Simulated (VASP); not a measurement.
# RuC18 in VASP: a series of runs

RuC18 is run at these levels: PBE; tasks: single point.

Program: VASP 6.6.1. These are calculated values, not measurements. Logs are shortened: lines on timing, memory, paths and dates and some standing lists are left out, and cuts for length are marked.

### 1 The cell of the first run

The cell holds a slab with vacuum, 19 atoms: a = 7.398 Å, b = 7.398 Å, c = 13.000 Å, α = 90.00°, β = 90.00°, γ = 120.00°.

### 2 Single point, PBE

File INCAR:

```
SYSTEM = RuC18
PREC = Accurate
ENCUT = 520
EDIFF = 1E-6
ISMEAR = 0
SIGMA = 0.02
LREAL = Auto
LASPH = .True.
NELM = 100
ALGO = Normal
ISIF = 2
LWAVE = .False.
LCHARG = .True.
GGA = PE
LELF = .True.
LVHAR = .True.
NBANDS = 58
```

File KPOINTS:

```
regular mesh
0
Gamma
  2 2 1
  0 0 0
```

File POSCAR:

```
RuC18
1.0
    7.3980000000      0.0000000000      0.0000000000
   -3.6990000000      6.4068560000      0.0000000000
    0.0000000000      0.0000000000     13.0000000000
C Ru
18 1
Direct
   -0.0018213054     -0.0073890335      0.0801115748
    0.2190215717      0.1043415398      0.0801534944
   -0.0014774179      0.3277986157      0.0771548963
    0.2215287165      0.4392935286      0.0801219421
   -0.0018366692      0.6626163961      0.0798998641
    0.2190289698      0.7717608610      0.0799512666
    0.3281334190     -0.0073914567      0.0801284958
    0.5511211660      0.1041186799      0.0771621664
    0.3306104738      0.3275206252      0.0801453251
    0.5514641040      0.4392900734      0.0801010721
    0.3306503039      0.6601639421      0.0799665846
    0.5515000405      0.7692998310      0.0799454824
    0.6629931905     -0.0077123167      0.0769824456
    0.8867040386      0.1041235261      0.0771458380
    0.6629802160      0.3277990153      0.0771324932
    0.8866568463      0.4396079035      0.0769556936
    0.6632132666      0.6601639477      0.0799466401
    0.8864384585      0.7717635960      0.0799322723
    0.7748289106      0.2159571256      0.2062936525
```

Potentials or basis: VASP PAW PBE potentials, release 64 (C, Ru_pv).

On the command line:

```
> cat potpaw_PBE.64/C/POTCAR potpaw_PBE.64/Ru_pv/POTCAR > POTCAR
> mpirun -np 1 vasp_std > vasp.out
```

OUTCAR:

```text
SYSTEM = RuC18
   PREC = Accurate
   ENCUT = 520
   EDIFF = 1E-6
   ISMEAR = 0
   LREAL = Auto
   LASPH = .True.
   NELM = 100
   ISIF = 2
   GGA = PE

 ion  position               nearest neighbor table
   1  0.998  0.993  0.080-   2 1.41  18 1.41  14 1.43
   2  0.219  0.104  0.080-   1 1.41   7 1.41   9 1.43
   3  0.999  0.328  0.077-   4 1.43  14 1.43  16 1.43  19 2.21
   4  0.222  0.439  0.080-   9 1.42  11 1.42   3 1.43
   5  0.998  0.663  0.080-   6 1.42  18 1.42  16 1.43
   6  0.219  0.772  0.080-   7 1.41   5 1.42  11 1.43
   7  0.328  0.993  0.080-   2 1.41   6 1.41   8 1.43
   8  0.551  0.104  0.077-   7 1.43  15 1.43  13 1.43  19 2.21
   9  0.331  0.328  0.080-  10 1.42   4 1.42   2 1.43
  10  0.551  0.439  0.080-   9 1.42  17 1.42  15 1.43
  11  0.331  0.660  0.080-  12 1.41   4 1.42   6 1.43
  12  0.552  0.769  0.080-  17 1.41  11 1.41  13 1.43
  13  0.663  0.992  0.077-  12 1.43   8 1.43  14 1.43  19 2.21
  14  0.887  0.104  0.077-   1 1.43   3 1.43  13 1.43  19 2.21
  15  0.663  0.328  0.077-  10 1.43  16 1.43   8 1.43  19 2.21
  16  0.887  0.440  0.077-   5 1.43   3 1.43  15 1.43  19 2.21
  17  0.663  0.660  0.080-  12 1.41  10 1.42  18 1.43
  18  0.886  0.772  0.080-   1 1.41   5 1.42  17 1.43
  19  0.775  0.216  0.206-   8 2.21   3 2.21  14 2.21  15 2.21  13 2.21  16 2.21

  LATTYP: Found a hexagonal cell.
 ALAT       =     7.3980000000
 C/A-ratio  =     1.7572316842

  Lattice vectors:

 A1 = (   7.3980000000,   0.0000000000,   0.0000000000)
 A2 = (  -3.6990000000,   6.4068560000,   0.0000000000)
 A3 = (   0.0000000000,   0.0000000000,  13.0000000000)

Analysis of symmetry for initial positions (statically):
=====================================================================
 Subroutine PRICEL returns:
 Original cell was already a primitive cell.

 Routine SETGRP: Setting up the symmetry group for a
 hexagonal supercell.

 Subroutine GETGRP returns: Found  1 space group operations
 (whereof  1 operations were pure point group operations)
 out of a pool of 24 trial point group operations.

The static configuration has the point symmetry C_1 .

Analysis of symmetry for dynamics (positions and initial velocities):
=====================================================================
 Subroutine PRICEL returns:
 Original cell was already a primitive cell.

 Routine SETGRP: Setting up the symmetry group for a
 hexagonal supercell.

 Subroutine GETGRP returns: Found  1 space group operations
 (whereof  1 operations were pure point group operations)
 out of a pool of 24 trial point group operations.

The dynamic configuration has the point symmetry C_1 .

 Subroutine INISYM returns: Found  1 space group operations
 (whereof  1 operations are pure point group operations),
 and found     1 'primitive' translations

----------------------------------------------------------------------------------------

                                     Primitive cell

  volume of cell :     616.1730

  direct lattice vectors                    reciprocal lattice vectors
     7.398000000  0.000000000  0.000000000     0.135171668  0.078041398  0.000000000
    -3.699000000  6.406856000  0.000000000     0.000000000  0.156082796  0.000000000
     0.000000000  0.000000000 13.000000000     0.000000000  0.000000000  0.076923077

  length of vectors
     7.398000000  7.398000054 13.000000000     0.156082797  0.156082796  0.076923077

  position of ions in fractional coordinates (direct lattice)
     0.998178695  0.992610967  0.080111575
     0.219021572  0.104341540  0.080153494
     0.998522582  0.327798616  0.077154896
     0.221528717  0.439293529  0.080121942
     0.998163331  0.662616396  0.079899864
     0.219028970  0.771760861  0.079951267
[... 11 lines left out ...]
     0.886438459  0.771763596  0.079932272
     0.774828911  0.215957126  0.206293653

  ion indices of the primitive-cell ions
   primitive index   ion index
                 1           1
                 2           2
                 3           3
                 4           4
                 5           5
                 6           6
[... 11 lines left out ...]
                18          18
                19          19

----------------------------------------------------------------------------------------

 KPOINTS: regular mesh

Automatic generation of k-mesh.
 Grid dimensions read from file:
 generate k-points for:    2    2    1

 Generating k-lattice:

  Cartesian coordinates                     Fractional coordinates (reciprocal lattice)
     0.067585834  0.039020699  0.000000000     0.500000000 -0.000000000  0.000000000
     0.000000000  0.078041398  0.000000000     0.000000000  0.500000000  0.000000000
     0.000000000  0.000000000  0.076923077     0.000000000  0.000000000  1.000000000

  Length of vectors
     0.078041399  0.078041398  0.076923077

  Shift w.r.t. Gamma in fractional coordinates (k-lattice)
     0.000000000  0.000000000  0.000000000

 Subroutine IBZKPT returns following result:
 ===========================================

 Found      4 irreducible k-points:

 Following reciprocal coordinates:
            Coordinates               Weight
  0.000000  0.000000  0.000000      1.000000
  0.500000  0.000000  0.000000      1.000000
  0.000000  0.500000  0.000000      1.000000
  0.500000  0.500000  0.000000      1.000000
   k-points           NKPTS =      4   k-points in BZ     NKDIM =      4   number of bands    NBANDS=     58
   number of dos      NEDOS =    301   number of ions     NIONS =     19
   total plane-waves  NPLWV = 307328
   dimension x,y,z NGX =    56 NGY =   56 NGZ =   98
   dimension x,y,z NGXF=   112 NGYF=  112 NGZF=  196
   ions per type =              18   1
   NGX,Y,Z   is equivalent  to a cutoff of  12.58, 12.58, 12.53 a.u.
   NGXF,Y,Z  is equivalent  to a cutoff of  25.17, 25.17, 25.06 a.u.
 SYSTEM =  RuC18
   PREC   = accura    normal or accurate (medium, high low for compatibility)
   ISTART =      0    job   : 0-new  1-cont  2-samecut
   ICHARG =      2    charge: 1-file 2-atom 10-const
   ISPIN  =      1    spin polarized calculation?
   LNONCOLLINEAR =      F non collinear calculations
   LSORBIT =      F    spin-orbit coupling
   LASPH  =      T    aspherical Exc in radial PAW
   ENCUT  =  520.0 eV  38.22 Ry    6.18 a.u.  13.76 13.76 24.17*2*pi/ulx,y,z
   NELM   =    100;   NELMIN=  2; NELMDL= -5     # of ELM steps
   EDIFF  = 0.1E-05   stopping-criterion for ELM
   LREAL  =      T    real-space projection
   EDIFFG = 0.1E-04   stopping-criterion for IOM
   NSW    =      0    number of steps for IOM
   IBRION =     -1    ionic relax: 0-MD 1-quasi-New 2-CG
   NFREE  =      0    steps in history (QN), initial steepest desc. (CG)
   ISIF   =      2    stress and relaxation
   ISYM   =      2    0-nonsym 1-usesym 2-fastsym
   POTIM  = 0.5000    time-step for ionic-motion
   TEBEG  =    0.0;   TEEND  =   0.0 temperature during run
   PSTRESS=    0.0 pullay stress
   NELECT =      86.0000    total number of electrons
   NUPDOWN=      -1.0000    fix difference up-down
   EMIN   =  10.00;   EMAX   =-10.00  energy-range for DOS
   EFERMI =   0.00;   METHOD = LEGACY
   ISMEAR =     0;   SIGMA  =   0.02  broadening in eV -4-tet -1-fermi 0-gaus
   EFERMI_NEDOS =   21; number of points for ismear=-14 and -15
   IALGO  =     38    algorithm
   IMIX   =      4    mixing-type and parameters
     AMIX     =   0.40;   BMIX     =  1.00
     AMIX_MAG =   1.60;   BMIX_MAG =  1.00
  volume/ion in A,a.u.               =      32.43       218.85
  Fermi-wavevector in a.u.,A,eV,Ry     =   0.849194  1.604743  9.811569  0.721130
  Thomas-Fermi vector in A             =   1.964976
   LORBIT       =      0    0 simple, 1 ext, 2 COOP (PROOUT), +10 PAW based schemes
   GGA     = PE    functional components
   LHFCALC =     F    Hartree Fock is set to
   AEXX    =    0.0000 exact exchange contribution
   IVDW    =     0    specifies the selected vdW correction
   LEPSILON=     F    determine dielectric tensor
   LRPA    =     F    only Hartree local field effects (RPA)
 non-spin polarized calculation
 Gauss-broadening in eV      SIGMA  =   0.02
  energy-cutoff  :      520.00
  volume of cell :      616.17
 maximum number of plane-waves:     16651
 NGX is ok and might be reduce to    56

 number of electron      86.0000003 magnetization

 Free energy of the ion-electron system (eV)
  ---------------------------------------------------
  ext. energy  EPLUGINS =         0.00000000
  ---------------------------------------------------
  free energy    TOTEN  =      -169.98475378 eV

  energy without entropy =     -169.97704313  energy(sigma->0) =     -169.98089846

 E-fermi :  -0.7797     XC(G=0):  -3.7836

 val. band max:       -1.1795156578   @ k =   0.5000   0.0000   0.0000
 cond. band min:      -0.7740779070   @ k =   0.0000   0.5000   0.0000
 fundamental gap:      0.4054377508
 Fermi energy:        -0.7796686390

 k-point     1 :       0.0000    0.0000    0.0000
  band No.  band energies     occupation
      1     -43.1615      2.00000
      2     -43.0046      2.00000
      3     -42.9981      2.00000
      4     -20.9765      2.00000
      5     -18.6344      2.00000
      6     -18.4816      2.00000
[... 47 lines left out ...]
     54       3.7215      0.00000
     55       3.7218      0.00000

 k-point     2 :       0.5000    0.0000    0.0000
  band No.  band energies     occupation
      1     -43.1615      2.00000
      2     -43.0046      2.00000
      3     -42.9981      2.00000
      4     -20.4325      2.00000
      5     -20.2184      2.00000
      6     -19.0399      2.00000
[... 47 lines left out ...]
     54       3.7096      0.00000
     55       3.7125      0.00000

 k-point     3 :       0.0000    0.5000    0.0000
  band No.  band energies     occupation
      1     -43.1615      2.00000
      2     -43.0046      2.00000
      3     -42.9981      2.00000
      4     -20.4331      2.00000
      5     -20.2174      2.00000
      6     -19.0404      2.00000
[... 47 lines left out ...]
     54       3.7102      0.00000
     55       3.7138      0.00000

 k-point     4 :       0.5000    0.5000    0.0000
  band No.  band energies     occupation
      1     -43.1615      2.00000
      2     -43.0046      2.00000
      3     -42.9981      2.00000
      4     -20.4326      2.00000
      5     -20.2183      2.00000
      6     -19.0400      2.00000
[... 47 lines left out ...]
     54       3.7096      0.00000
     55       3.7126      0.00000
 [bands above 55 left out]

------------------------ aborting loop because EDIFF is reached ----------------------------------------

  FORCE on cell =-STRESS in cart. coord.  units (eV):
  Direction    XX          YY          ZZ          XY          YZ          ZX
  --------------------------------------------------------------------------------------
  -------------------------------------------------------------------------------------
  Total        7.0616962      7.0733539     -0.0353529      0.0144957      0.0043296      0.0034059
  in kB       18.3618726     18.3921851     -0.0919249      0.0376919      0.0112579      0.0088559
  external PRESSURE =      12.2207109 kB  Pullay stress =       0.0000000 kB

 VOLUME and BASIS-vectors are now :
 -----------------------------------------------------------------------------
  energy-cutoff  :      520.00
  volume of cell :      616.17
      direct lattice vectors                 reciprocal lattice vectors
     7.398000000  0.000000000  0.000000000     0.135171668  0.078041398  0.000000000
    -3.699000000  6.406856000  0.000000000     0.000000000  0.156082796  0.000000000
     0.000000000  0.000000000 13.000000000     0.000000000  0.000000000  0.076923077

 POSITION                                       TOTAL-FORCE (eV/Angst)
 -----------------------------------------------------------------------------------
      3.71286      6.35952      1.04145        -0.004480      0.003144     -0.001282
      1.23436      0.66850      1.04200        -0.001846      0.006190      0.001602
      6.17454      2.10016      1.00301         0.003609      0.004263     -0.017476
      0.01392      2.81449      1.04159        -0.010767     -0.001909      0.000411
      4.93339      4.24529      1.03870        -0.003294     -0.011233      0.001443
     -1.23437      4.94456      1.03937         0.011445     -0.010016      0.002796
[... 11 lines left out ...]
      3.70312      4.94458      1.03912        -0.009799     -0.006676      0.005550
      4.93336      1.38361      2.68182         0.000889      0.000470      0.046196
 -----------------------------------------------------------------------------------
    total drift:                                0.004049      0.012706     -0.038768

  FREE ENERGIE OF THE ION-ELECTRON SYSTEM (eV)
  ---------------------------------------------------
  free  energy   TOTEN  =      -169.9847537811 eV

  energy  without entropy=     -169.9770431305  energy(sigma->0) =     -169.98089846
```

Wall time 3.2 min (1 thread of AMD EPYC 9R45 (Zen 5), shared host); peak memory 0.6 GiB.

Results:

```yaml
Free_energy: -169.9848 eV
Largest_force: 0.046 eV/Å
Band_gap_on_the_k_mesh: zero (bands 43 and 44 overlap by 0.21 eV)
```

Forces in eV/Å, atoms in the order of the input:
```
C   -0.004  0.003 -0.001
C   -0.002  0.006  0.002
C    0.004  0.004 -0.017
C   -0.011 -0.002  0.000
C   -0.003 -0.011  0.001
C    0.011 -0.010  0.003
C    0.003  0.005  0.003
C    0.011 -0.002 -0.013
C   -0.006  0.004  0.000
C    0.014 -0.002  0.001
C   -0.010 -0.003 -0.003
C   -0.004  0.014  0.000
C   -0.002 -0.006  0.000
C   -0.006  0.000 -0.013
C    0.001 -0.007 -0.012
C   -0.003  0.013 -0.001
C    0.016  0.000  0.000
C   -0.010 -0.007  0.006
Ru   0.001  0.000  0.046
```

Levels at points of the mesh, in eV from the Fermi level:
```csv
k point,band 40,band 41,band 42,band 43,band 44,band 45,band 46,band 47
"(0.00, 0.00, 0.00)",-1.71,-1.71,-1.35,0.22,0.22,0.59,0.59,0.72
"(0.50, 0.00, 0.00)",-1.71,-1.28,-1.19,-0.40,0.01,0.93,1.43,2.00
"(0.00, 0.50, 0.00)",-1.70,-1.28,-1.19,-0.40,0.01,0.92,1.43,2.01
"(0.50, 0.50, 0.00)",-1.71,-1.28,-1.19,-0.40,0.01,0.93,1.43,2.00
```

Caveat: the k points lie up to 0.49 Å⁻¹ apart; there is no dipole correction, which matters where the two faces differ.

(Part 1 of 2 ends here.)

The gap in the log of VASP goes by the Fermi energy; the results here count the filled bands.